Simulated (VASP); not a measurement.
A run of VASP 6.6.1:

INCAR

```
SYSTEM = Te2Mo
PREC = Accurate
ENCUT = 400
EDIFF = 1E-6
ISMEAR = 0
SIGMA = 0.02
LREAL = .FALSE.
LASPH = .TRUE.
NELM = 120
ALGO = Normal
ISIF = 2
LWAVE = .FALSE.
LCHARG = .FALSE.
LDIPOL = .TRUE.
IDIPOL = 3
DIPOL = 0.5 0.5 0.500
GGA = PE
IVDW = 12
NBANDS = 20
GGA_COMPAT = .FALSE.
NELMDL = -8
```

KPOINTS

```
regular mesh
0
G
  9 9 1
  0 0 0
```

The input POSCAR:

```
Te2Mo
1.0
    3.5045967039      0.0000000000      0.0000000000
   -1.7522983519      3.0350697756      0.0000000000
    0.0000000000      0.0000000000     32.0000000000
Mo Te
1 2
Direct
    0.0000000000      0.0000000000      0.5000000000
    0.3333333333      0.6666666667      0.5567689893
    0.3333333333      0.6666666667      0.4432310107
```

Potentials or basis: VASP PAW PBE potentials, release 64 (Mo_sv, Te).

The run is started by

```sh
$ cat potpaw_PBE.64/Mo_sv/POTCAR potpaw_PBE.64/Te/POTCAR > POTCAR
$ mpirun -np 1 vasp_std > vasp.out
```

Hardware: 1 thread of AMD EPYC 9R45 (Zen 5) (shared host).

Task: How long does it take, and how much memory?

Result: It took 110 s on 1 thread of AMD EPYC 9R45 (Zen 5), with other jobs on the host, peak memory 0.3 GiB. Counts: scf iterations 25, k points 12.
